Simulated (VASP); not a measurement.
# BeH2 (R-3m) in VASP: notebook, part 2 of 2

VASP 6.6.1. Earlier steps stand in the parts before.

## (3) Relaxation of cell and atoms, PBE

Input file INCAR:

```
  ALGO = Normal
  EDIFF = 1E-6
  EDIFFG = -0.01
  ENCUT = 600
  GGA = PE
  IBRION = 2
  ISIF = 3
  ISMEAR = 0
  LASPH = True
  LCHARG = False
  LREAL = Auto
  LWAVE = False
  NELM = 100
  NSW = 100
  PREC = Accurate
  SIGMA = 0.02
```

Input file KPOINTS:

```
k-points
0
Gamma
  6 6 6
```

Input file POSCAR:

```
BeH2
1.0
    5.1621777566      2.9803847174      2.2158981980
   -5.1621777566      2.9803847174      2.2158981980
    0.0000000000     -5.9607694347      2.2158981980
Be H
6 12
Direct
    0.2342779095      0.5000000000      0.7657220905
    0.5000000000      0.7657220905      0.2342779095
    0.2342779095      0.7657220905      0.5000000000
    0.7657220905      0.5000000000      0.2342779095
    0.5000000000      0.2342779095      0.7657220905
    0.7657220905      0.2342779095      0.5000000000
    0.3013514433      0.6986485567      0.0000000000
    0.2345242483      0.5867724002      0.5867724002
    0.4132275998      0.4132275998      0.7654757517
    0.0000000000      0.3013514433      0.6986485567
    0.4132275998      0.7654757517      0.4132275998
    0.5867724002      0.5867724002      0.2345242483
    0.6986485567      0.0000000000      0.3013514433
    0.0000000000      0.6986485567      0.3013514433
    0.3013514433      0.0000000000      0.6986485567
    0.6986485567      0.3013514433      0.0000000000
    0.7654757517      0.4132275998      0.4132275998
    0.5867724002      0.2345242483      0.5867724002
```

Potentials or basis: VASP PAW PBE potentials, release 64 (Be, H).

The run is started by

```sh
> cat potpaw_PBE.64/Be/POTCAR potpaw_PBE.64/H/POTCAR > POTCAR
> mpirun -np 1 vasp_std > vasp.out
```

OUTCAR:

```text
EDIFF = 1E-6
   EDIFFG = -0.01
   ENCUT = 600
   GGA = PE
   IBRION = 2
   ISIF = 3
   ISMEAR = 0
   LASPH = True
   LREAL = Auto
   NELM = 100
   NSW = 100
   PREC = Accurate

 ion  position               nearest neighbor table
   1  0.234  0.500  0.766-   8 1.41   9 1.41   7 1.43  10 1.43
   2  0.500  0.766  0.234-  11 1.41  12 1.41   7 1.43  13 1.43
   3  0.234  0.766  0.500-   8 1.41  11 1.41  14 1.43  15 1.43
   4  0.766  0.500  0.234-  17 1.41  12 1.41  16 1.43  14 1.43
   5  0.500  0.234  0.766-  18 1.41   9 1.41  16 1.43  15 1.43
   6  0.766  0.234  0.500-  17 1.41  18 1.41  10 1.43  13 1.43
   7  0.301  0.699  0.000-   1 1.43   2 1.43
   8  0.235  0.587  0.587-   1 1.41   3 1.41
   9  0.413  0.413  0.765-   1 1.41   5 1.41
  10  0.000  0.301  0.699-   6 1.43   1 1.43
[... 845 lines left out ...]

 VOLUME and BASIS-vectors are now :
 -----------------------------------------------------------------------------
  energy-cutoff  :      600.00
  volume of cell :      204.55
      direct lattice vectors                 reciprocal lattice vectors
     5.162177757  2.980384717  2.215898198     0.096858346  0.055921192  0.150428090
    -5.162177757  2.980384717  2.215898198    -0.096858346  0.055921192  0.150428090
     0.000000000 -5.960769435  2.215898198     0.000000000 -0.111842384  0.150428090

 POSITION                                       TOTAL-FORCE (eV/Angst)
 -----------------------------------------------------------------------------------
     -1.37170     -2.37586      3.32385        -0.002024     -0.003505     -0.000000
     -1.37170      2.37586      3.32385        -0.002024      0.003505     -0.000000
     -2.74341      0.00000      3.32385        -0.004047     -0.000000     -0.000000
      1.37170      2.37586      3.32385         0.002024      0.003505     -0.000000
      1.37170     -2.37586      3.32385         0.002024     -0.003505     -0.000000
      2.74341      0.00000      3.32385         0.004047     -0.000000     -0.000000
[... 10 lines left out ...]
      1.81837      1.04984      3.52756        -0.004628     -0.002672     -0.005206
      1.81837     -1.04984      3.12014        -0.004628      0.002672      0.005206
 -----------------------------------------------------------------------------------
    total drift:                               -0.000000      0.000000     -0.000000

  FREE ENERGIE OF THE ION-ELECTRON SYSTEM (eV)
  ---------------------------------------------------
  free  energy   TOTEN  =       -63.5947233508 eV

  energy  without entropy=      -63.5947233508  energy(sigma->0) =      -63.59472335

 reached required accuracy - stopping structural energy minimisation
```

CONTCAR:

```text
BeH2
   1.00000000000000
     5.1621777566000002    2.9803847174000002    2.2158981980000001
    -5.1621777566000002    2.9803847174000002    2.2158981980000001
     0.0000000000000000   -5.9607694347000004    2.2158981980000001
  Be              H
     6    12
Direct
     0.2342779095000012    0.5000000000000000    0.7657220904999988
     0.5000000000000000    0.7657220904999988    0.2342779095000012
     0.2342779095000012    0.7657220904999988    0.5000000000000000
     0.7657220904999988    0.5000000000000000    0.2342779095000012
     0.5000000000000000    0.2342779095000012    0.7657220904999988
     0.7657220904999988    0.2342779095000012    0.5000000000000000
[... 10 lines left out ...]
     0.7654757517000021    0.4132275998000026    0.4132275998000026
     0.5867724001999974    0.2345242482999979    0.5867724001999974

  0.00000000E+00  0.00000000E+00  0.00000000E+00
  0.00000000E+00  0.00000000E+00  0.00000000E+00
  0.00000000E+00  0.00000000E+00  0.00000000E+00
  0.00000000E+00  0.00000000E+00  0.00000000E+00
  0.00000000E+00  0.00000000E+00  0.00000000E+00
  0.00000000E+00  0.00000000E+00  0.00000000E+00
[... 10 lines left out ...]
  0.00000000E+00  0.00000000E+00  0.00000000E+00
  0.00000000E+00  0.00000000E+00  0.00000000E+00
```

Wall time 8.9 min (1 thread of Intel Xeon Platinum 8259CL at 2.50GHz (Skylake/Cascade Lake), shared host); peak memory 0.43 GiB.

What came out:

```yaml
Free_energy: -63.5947 eV
Pressure_after_relaxing: 0.1 GPa
Largest_force_after_relaxing: 0.007 eV/Å
Band_gap_on_the_k_mesh: 5.22 eV, indirect (least direct gap 5.44 eV)
```

Forces in eV/Å, atoms in the order of the input:
```
Be  -0.002 -0.004  0.000
Be  -0.002  0.004  0.000
Be  -0.004  0.000  0.000
Be   0.002  0.004  0.000
Be   0.002 -0.004  0.000
Be   0.004  0.000  0.000
H   -0.005  0.000  0.000
H    0.005  0.003  0.005
H    0.000  0.005 -0.005
H    0.003 -0.004  0.000
H    0.005 -0.003 -0.005
H    0.000 -0.005  0.005
H    0.003  0.004  0.000
H   -0.003  0.004  0.000
H   -0.003 -0.004  0.000
H    0.005  0.000  0.000
H   -0.005 -0.003 -0.005
H   -0.005  0.003  0.005
```

Final structure:
```yaml
crystal:
  lattice:
    - [5.16218, 2.98038, 2.21590]
    - [-5.16218, 2.98038, 2.21590]
    - [0.00000, -5.96077, 2.21590]
  atoms:
    - { symbol: Be, position: [0.23428, 0.50000, 0.76572] }
    - { symbol: Be, position: [0.50000, 0.76572, 0.23428] }
    - { symbol: Be, position: [0.23428, 0.76572, 0.50000] }
    - { symbol: Be, position: [0.76572, 0.50000, 0.23428] }
    - { symbol: Be, position: [0.50000, 0.23428, 0.76572] }
    - { symbol: Be, position: [0.76572, 0.23428, 0.50000] }
    - { symbol: H, position: [0.30135, 0.69865, 0.00000] }
    - { symbol: H, position: [0.23452, 0.58677, 0.58677] }
    - { symbol: H, position: [0.41323, 0.41323, 0.76548] }
    - { symbol: H, position: [0.00000, 0.30135, 0.69865] }
    - { symbol: H, position: [0.41323, 0.76548, 0.41323] }
    - { symbol: H, position: [0.58677, 0.58677, 0.23452] }
    - { symbol: H, position: [0.69865, 0.00000, 0.30135] }
    - { symbol: H, position: [0.00000, 0.69865, 0.30135] }
    - { symbol: H, position: [0.30135, 0.00000, 0.69865] }
    - { symbol: H, position: [0.69865, 0.30135, 0.00000] }
    - { symbol: H, position: [0.76548, 0.41323, 0.41323] }
    - { symbol: H, position: [0.58677, 0.23452, 0.58677] }
```

Caveat: the relaxation stopped at its first step, so nothing moved.
